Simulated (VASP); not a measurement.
# Cr in VASP: further runs

Cr is run at these levels: LDA; tasks: single point.

Program: VASP 6.6.1. These are calculated values, not measurements. Logs are shortened: lines on timing, memory, paths and dates and some standing lists are left out, and cuts for length are marked.

### 1 The cell of the first run

Symmetry: Im-3m, No. 229, cubic system. The conventional cell has a = 2.788 Å, b = 2.788 Å, c = 2.788 Å, α = 90.00°, β = 90.00°, γ = 90.00°. Cr (site symmetry m-3m) has 14 Cr at 2.41 to 2.79 Å within 3.2 Å.

### 2 Single point, LDA

File INCAR:

```
SYSTEM = Cr
PREC = Accurate ; ENCUT = 520
EDIFF = 1E-6 ; ISMEAR = 1
SIGMA = 0.1 ; LREAL = .False.
LASPH = .True. ; NELM = 80
ALGO = Normal ; ISIF = 2
LWAVE = .False. ; LCHARG = .False.
GGA = CA ; NBANDS = 19
```

File KPOINTS:

```
regular mesh
0
Gamma
  18 18 18
  0 0 0
```

File POSCAR:

```
Cr
1.0
    2.7881436496      0.0000000000      0.0000000000
    0.0000000000      2.7881436496      0.0000000000
    0.0000000000      0.0000000000      2.7881436496
Cr
2
Direct
    0.0000000000      0.0000000000      0.0000000000
    0.5000000000      0.5000000000      0.5000000000
```

Potentials or basis: VASP PAW LDA potentials, release 64 (Cr_pv).

Launch:

```sh
$ cat potpaw_LDA.64/Cr_pv/POTCAR > POTCAR
$ mpirun -np 1 vasp_std > vasp.out
```

OUTCAR:

```text
SYSTEM = Cr
   PREC = Accurate
   ENCUT = 520
   EDIFF = 1E-6
   ISMEAR = 1
   LREAL = .False.
   LASPH = .True.
   NELM = 80
   ISIF = 2
   GGA = CA

 ion  position               nearest neighbor table
   1  0.000  0.000  0.000-   2 2.41   2 2.41   2 2.41   2 2.41   2 2.41   2 2.41   2 2.41   2 2.41

   2  0.500  0.500  0.500-   1 2.41   1 2.41   1 2.41   1 2.41   1 2.41   1 2.41   1 2.41   1 2.41

  LATTYP: Found a simple cubic cell.
 ALAT       =     2.7881436496

  Lattice vectors:

 A1 = (   2.7881436496,   0.0000000000,   0.0000000000)
 A2 = (   0.0000000000,   2.7881436496,   0.0000000000)
 A3 = (   0.0000000000,   0.0000000000,   2.7881436496)

Analysis of symmetry for initial positions (statically):
=====================================================================
 Subroutine PRICEL returns following result:

  LATTYP: Found a body centered cubic cell.
 ALAT       =     2.7881436496

  Lattice vectors:

 A1 = (   1.3940718248,   1.3940718248,  -1.3940718248)
 A2 = (  -1.3940718248,   1.3940718248,   1.3940718248)
 A3 = (   1.3940718248,  -1.3940718248,   1.3940718248)

   2 primitive cells build up your supercell.

 Routine SETGRP: Setting up the symmetry group for a
 simple cubic supercell.

 Subroutine GETGRP returns: Found 48 space group operations
 (whereof 48 operations were pure point group operations)
 out of a pool of 48 trial point group operations.

The static configuration has the point symmetry O_h .

Analysis of symmetry for dynamics (positions and initial velocities):
=====================================================================
 Subroutine PRICEL returns following result:

  LATTYP: Found a body centered cubic cell.
 ALAT       =     2.7881436496

  Lattice vectors:

 A1 = (   1.3940718248,   1.3940718248,  -1.3940718248)
 A2 = (  -1.3940718248,   1.3940718248,   1.3940718248)
 A3 = (   1.3940718248,  -1.3940718248,   1.3940718248)

   2 primitive cells build up your supercell.

 Routine SETGRP: Setting up the symmetry group for a
 simple cubic supercell.

 Subroutine GETGRP returns: Found 48 space group operations
 (whereof 48 operations were pure point group operations)
 out of a pool of 48 trial point group operations.

The dynamic configuration has the point symmetry O_h .

 Subroutine INISYM returns: Found 48 space group operations
 (whereof 48 operations are pure point group operations),
 and found     2 'primitive' translations

----------------------------------------------------------------------------------------

                                     Primitive cell

  volume of cell :      10.8372

  direct lattice vectors                    reciprocal lattice vectors
     1.394071825  1.394071825 -1.394071825     0.358661578  0.358661578  0.000000000
    -1.394071825  1.394071825  1.394071825    -0.000000000  0.358661578  0.358661578
     1.394071825 -1.394071825  1.394071825     0.358661578  0.000000000  0.358661578

  length of vectors
     2.414603230  2.414603230  2.414603230     0.507224067  0.507224067  0.507224067

  position of ions in fractional coordinates (direct lattice)
     0.000000000  0.000000000  0.000000000

  ion indices of the primitive-cell ions
   primitive index   ion index
                 1           1

----------------------------------------------------------------------------------------

 KPOINTS: regular mesh

Automatic generation of k-mesh.
 Grid dimensions read from file:
 generate k-points for:   18   18   18

 Generating k-lattice:

  Cartesian coordinates                     Fractional coordinates (reciprocal lattice)
     0.019925643  0.000000000  0.000000000     0.055555556  0.000000000  0.000000000
     0.000000000  0.019925643  0.000000000     0.000000000  0.055555556  0.000000000
     0.000000000  0.000000000  0.019925643     0.000000000  0.000000000  0.055555556

  Length of vectors
     0.019925643  0.019925643  0.019925643

  Shift w.r.t. Gamma in fractional coordinates (k-lattice)
     0.000000000  0.000000000  0.000000000

 Subroutine IBZKPT returns following result:
 ===========================================

 Found    220 irreducible k-points:

 Following reciprocal coordinates:
            Coordinates               Weight
  0.000000  0.000000  0.000000      1.000000
  0.055556  0.000000  0.000000      6.000000
  0.111111  0.000000  0.000000      6.000000
  0.166667  0.000000  0.000000      6.000000
  0.222222  0.000000  0.000000      6.000000
  0.277778  0.000000  0.000000      6.000000
[... 16 lines left out ...]
  0.277778  0.111111  0.000000     24.000000
  0.333333  0.111111  0.000000     24.000000
 [... further k-points ...]
   k-points           NKPTS =    220   k-points in BZ     NKDIM =    220   number of bands    NBANDS=     19
   number of dos      NEDOS =    301   number of ions     NIONS =      2
   total plane-waves  NPLWV =  13824
   dimension x,y,z NGX =    24 NGY =   24 NGZ =   24
   dimension x,y,z NGXF=    48 NGYF=   48 NGZF=   48
   ions per type =               2
   NGX,Y,Z   is equivalent  to a cutoff of  14.31, 14.31, 14.31 a.u.
   NGXF,Y,Z  is equivalent  to a cutoff of  28.62, 28.62, 28.62 a.u.
 SYSTEM =  Cr
   PREC   = accura    normal or accurate (medium, high low for compatibility)
   ISTART =      0    job   : 0-new  1-cont  2-samecut
   ICHARG =      2    charge: 1-file 2-atom 10-const
   ISPIN  =      1    spin polarized calculation?
   LNONCOLLINEAR =      F non collinear calculations
   LSORBIT =      F    spin-orbit coupling
   LASPH  =      T    aspherical Exc in radial PAW
   ENCUT  =  520.0 eV  38.22 Ry    6.18 a.u.   5.18  5.18  5.18*2*pi/ulx,y,z
   NELM   =     80;   NELMIN=  2; NELMDL= -5     # of ELM steps
   EDIFF  = 0.1E-05   stopping-criterion for ELM
   LREAL  =      F    real-space projection
   EDIFFG = 0.1E-04   stopping-criterion for IOM
   NSW    =      0    number of steps for IOM
   IBRION =     -1    ionic relax: 0-MD 1-quasi-New 2-CG
   NFREE  =      0    steps in history (QN), initial steepest desc. (CG)
   ISIF   =      2    stress and relaxation
   ISYM   =      2    0-nonsym 1-usesym 2-fastsym
   POTIM  = 0.5000    time-step for ionic-motion
   TEBEG  =    0.0;   TEEND  =   0.0 temperature during run
   PSTRESS=    0.0 pullay stress
   NELECT =      24.0000    total number of electrons
   NUPDOWN=      -1.0000    fix difference up-down
   EMIN   =  10.00;   EMAX   =-10.00  energy-range for DOS
   EFERMI =   0.00;   METHOD = LEGACY
   ISMEAR =     1;   SIGMA  =   0.10  broadening in eV -4-tet -1-fermi 0-gaus
   EFERMI_NEDOS =   21; number of points for ismear=-14 and -15
   IALGO  =     38    algorithm
   IMIX   =      4    mixing-type and parameters
     AMIX     =   0.40;   BMIX     =  1.00
     AMIX_MAG =   1.60;   BMIX_MAG =  1.00
  volume/ion in A,a.u.               =      10.84        73.13
  Fermi-wavevector in a.u.,A,eV,Ry     =   1.693675  3.200582 39.028792  2.868535
  Thomas-Fermi vector in A             =   2.775038
   LORBIT       =      0    0 simple, 1 ext, 2 COOP (PROOUT), +10 PAW based schemes
   GGA     = CA    functional components
   LHFCALC =     F    Hartree Fock is set to
   AEXX    =    0.0000 exact exchange contribution
   IVDW    =     0    specifies the selected vdW correction
   LEPSILON=     F    determine dielectric tensor
   LRPA    =     F    only Hartree local field effects (RPA)
 non-spin polarized calculation
 Methfessel and Paxton  Order N= 1 SIGMA  =   0.10
  energy-cutoff  :      520.00
  volume of cell :       21.67
 maximum number of plane-waves:       624
 NGX is ok and might be reduce to    24

 number of electron      24.0000018 magnetization

 Free energy of the ion-electron system (eV)
  ---------------------------------------------------
  ext. energy  EPLUGINS =         0.00000000
  ---------------------------------------------------
  free energy    TOTEN  =       -21.25781970 eV

  energy without entropy =      -21.25773240  energy(sigma->0) =      -21.25779060

 E-fermi :  11.7606     XC(G=0): -14.3795

 val. band max:       11.7574088564   @ k =   0.5000   0.1111   0.1111
 cond. band min:      11.7672307205   @ k =   0.3889   0.3889   0.0000
 fundamental gap:      0.0098218641
 Fermi energy:        11.7606461264

 k-point     1 :       0.0000    0.0000    0.0000
  band No.  band energies     occupation
      1     -31.2885      2.00000
      2     -31.2885      2.00000
      3     -31.2885      2.00000
      4     -30.5058      2.00000
      5     -30.5058      2.00000
      6     -30.5058      2.00000
[... 11 lines left out ...]
     18      17.1226      0.00000
     19      17.1243      0.00000

 k-point     2 :       0.0556    0.0000    0.0000
  band No.  band energies     occupation
      1     -31.2893      2.00000
      2     -31.2823      2.00000
      3     -31.2823      2.00000
      4     -30.5189      2.00000
      5     -30.5114      2.00000
      6     -30.5114      2.00000
[... 11 lines left out ...]
     18      17.1228      0.00000
     19      17.1243      0.00000

 k-point     3 :       0.1111    0.0000    0.0000
  band No.  band energies     occupation
      1     -31.2909      2.00000
      2     -31.2637      2.00000
      3     -31.2637      2.00000
      4     -30.5568      2.00000
      5     -30.5279      2.00000
      6     -30.5279      2.00000
[... 11 lines left out ...]
     18      17.1226      0.00000
     19      17.1243      0.00000

 k-point     4 :       0.1667    0.0000    0.0000
  band No.  band energies     occupation
      1     -31.2916      2.00000
      2     -31.2333      2.00000
      3     -31.2333      2.00000
      4     -30.6167      2.00000
      5     -30.5551      2.00000
      6     -30.5551      2.00000
[... 407 lines left out ...]
     18      17.1221      0.00000
     19      17.1241      0.00000

 k-point    23 :       0.2778    0.1111    0.0000
  band No.  band energies     occupation
      1     -31.3640      2.00000
      2     -31.1248      2.00000
      3     -31.0488      2.00000
      4     -30.9011      2.00000
      5     -30.6514      2.00000
      6     -30.5709      2.00000
[... 11 lines left out ...]
     18      17.1210      0.00000
     19      17.1241      0.00000

 k-point    24 :       0.3333    0.1111    0.0000
  band No.  band energies     occupation
      1     -31.3541      2.00000
      2     -31.0701      2.00000
      3     -30.9953      2.00000
      4     -30.9875      2.00000
      5     -30.7017      2.00000
      6     -30.6153      2.00000
[... 11 lines left out ...]
     18      17.0998      0.00000
     19      17.1241      0.00000

 [... further k-points ...]
[... 5 lines left out ...]
  --------------------------------------------------------------------------------------
  -------------------------------------------------------------------------------------
  Total        0.0083751      0.0083751      0.0083751      0.0000000      0.0000000      0.0000000
  in kB        0.6190891      0.6190891      0.6190891      0.0000000      0.0000000      0.0000000
  external PRESSURE =       0.6190891 kB  Pullay stress =       0.0000000 kB

 VOLUME and BASIS-vectors are now :
 -----------------------------------------------------------------------------
  energy-cutoff  :      520.00
  volume of cell :       21.67
      direct lattice vectors                 reciprocal lattice vectors
     2.788143650  0.000000000  0.000000000     0.358661578  0.000000000  0.000000000
     0.000000000  2.788143650  0.000000000     0.000000000  0.358661578  0.000000000
     0.000000000  0.000000000  2.788143650     0.000000000  0.000000000  0.358661578

 POSITION                                       TOTAL-FORCE (eV/Angst)
 -----------------------------------------------------------------------------------
      0.00000      0.00000      0.00000        -0.000000     -0.000000     -0.000000
      1.39407      1.39407      1.39407         0.000000      0.000000      0.000000
 -----------------------------------------------------------------------------------
    total drift:                                0.000000      0.000000     -0.000000

  FREE ENERGIE OF THE ION-ELECTRON SYSTEM (eV)
  ---------------------------------------------------
  free  energy   TOTEN  =       -21.2578196965 eV

  energy  without entropy=      -21.2577323951  energy(sigma->0) =      -21.25779060
```

Run time: 23 s. Hardware: 1 thread of Intel Xeon 6975P-C (Granite Rapids), shared host; peak memory 0.18 GiB.

Results:

```yaml
Free_energy: -21.2578 eV
Pressure: 0.1 GPa
Band_gap_on_the_k_mesh: zero (bands 12 and 13 overlap by 1.65 eV)
```

Caveat: the run has no spin polarisation.

### 3 Single point, LDA

This run uses another cell than the first one, of 10.76 Å³/atom.

File INCAR:

```
  PREC = Accurate
  ENCUT = 520
  EDIFF = 1E-6
  ISMEAR = 1
  SIGMA = 0.1
  LREAL = F
  LASPH = T
  NELM = 60
  ALGO = Fast
  ISIF = 2
  LWAVE = F
  LCHARG = F
  GGA = CA
  NBANDS = 19
```

File KPOINTS:

```
Automatic mesh
0
Gamma
  18 18 18
```

File POSCAR:

```
Cr
1.0
    2.7742029314      0.0000000000      0.0000000000
    0.0000000000      2.7742029314      0.0000000000
    0.0000000000      0.0000000000      2.7959174171
Cr
2
Direct
    0.0000000000      0.0000000000      0.0000000000
    0.5000000000      0.5000000000      0.5000000000
```

Potentials or basis: VASP PAW LDA potentials, release 64 (Cr_pv).

Launch:

```sh
$ cat potpaw_LDA.64/Cr_pv/POTCAR > POTCAR
$ mpirun -np 1 vasp_std > vasp.out
```

Wall time 80 s (1 thread of Intel Xeon 6975P-C (Granite Rapids), shared host); peak memory 0.27 GiB.

It converged, with:

```yaml
Free_energy: -21.2554 eV
Pressure: 2.2 GPa
Band_gap_on_the_k_mesh: zero (bands 12 and 13 overlap by 1.73 eV)
```

Stress tensor (GPa, compression positive):
```
 3.29  0.00  0.00
 0.00  3.29  0.00
 0.00  0.00 -0.02
```

Levels at points of the mesh, in eV from the Fermi level:
```
           k point  band 8  band 9  band 10  band 11  band 12  band 13  band 14  band 15  band 16  band 17
(0.00, 0.00, 0.00)   -4.85   -4.83    -1.06    -1.06    -0.99     1.12     1.20     2.69     2.71     2.71
(0.50, 0.00, 0.00)   -4.05   -2.11    -2.11    -0.51    -0.51    -0.46    -0.46     0.71     0.71     2.83
(0.50, 0.50, 0.00)   -4.84   -2.81    -2.81     1.25     1.25     1.43     1.43     1.57     1.57     3.15
(0.00, 0.00, 0.50)   -4.10   -2.13    -2.13    -0.44    -0.44    -0.44    -0.44     0.74     0.74     2.71
(0.50, 0.00, 0.50)   -4.83   -2.73    -2.73     1.17     1.17     1.36     1.36     1.54     1.54     3.14
(0.50, 0.50, 0.50)   -2.54   -2.50    -2.50    -2.50    -2.50     1.59     1.59     1.64     1.64     5.37
```

Caveat: the run has no spin polarisation. Spin polarisation is off, so any magnetic state and its effect on volume and gap are missing.

### 4 Single point, LDA

This run uses another cell than the first one, of 10.76 Å³/atom.

File INCAR:

```
PREC = Accurate ; ENCUT = 520
EDIFF = 1E-7 ; ISMEAR = 1
SIGMA = 0.1 ; LREAL = False
LASPH = True ; NELM = 60
ALGO = Fast ; ISIF = 2
LWAVE = False ; LCHARG = True
LELF = True ; LVHAR = True
NBANDS = 19
```

File KPOINTS:

```
regular mesh
0
Gamma
  18 18 18
```

POSCAR: that of step 3 with these lines changed.

```diff
@@ -4,3 +4,3 @@
     0.0000000000      2.7742029314      0.0000000000
-    0.0000000000      0.0000000000      2.7959174171
+    0.0000000000      0.0000000000      2.7951140087
 Cr
```

Launch:

```sh
$ cat potpaw_LDA.64/Cr_pv/POTCAR > POTCAR
$ mpirun -np 1 vasp_std > vasp.out
```

Wall time 85 s (1 thread of Intel Xeon 6975P-C (Granite Rapids), shared host); peak memory 0.27 GiB.

It converged, with:

- Free energy: -21.2554 eV
- Pressure: 2.3 GPa
- Band gap on the k mesh: zero (bands 12 and 13 overlap by 1.72 eV)

Stress tensor (GPa, compression positive):
```
3.39 0.00 0.00
0.00 3.39 0.00
0.00 0.00 0.21
```

Levels at points of the mesh, in eV from the Fermi level:
| k point | band 10 | band 11 | band 12 | band 13 | band 14 | band 15 |
| --- | --- | --- | --- | --- | --- | --- |
| (0.00, 0.00, 0.00) | -1.06 | -1.06 | -1.00 | 1.12 | 1.19 | 2.69 |
| (0.50, 0.00, 0.00) | -2.11 | -0.51 | -0.51 | -0.46 | -0.46 | 0.71 |
| (0.50, 0.50, 0.00) | -2.81 | 1.25 | 1.25 | 1.43 | 1.43 | 1.57 |
| (0.00, 0.00, 0.50) | -2.13 | -0.44 | -0.44 | -0.44 | -0.44 | 0.74 |
| (0.50, 0.00, 0.50) | -2.73 | 1.17 | 1.17 | 1.36 | 1.36 | 1.54 |
| (0.50, 0.50, 0.50) | -2.50 | -2.50 | -2.50 | 1.59 | 1.59 | 1.64 |

Caveat: the run has no spin polarisation. Spin polarisation is off, so any magnetic state and its effect on volume and gap are missing.

### 5 Summary

```tsv
cell	gap on the mesh (eV)	pressure (GPa)
a = 2.788 Å, 2 atoms	none	0.1
a = 2.774, b = 2.774, c = 2.796 Å, 2 atoms	none	2.2
a = 2.774, b = 2.774, c = 2.795 Å, 2 atoms	none	2.3
```

Alike in all rows: task single point; level LDA; potentials or basis VASP PAW LDA potentials, release 64 (Cr_pv); no spin polarisation; k mesh 18 × 18 × 18; cutoff (eV) 520; smearing methfessel-paxton 0.1 eV.

Caveats: the run has no spin polarisation.

Absolute energies hang on the potentials; compare differences alone.
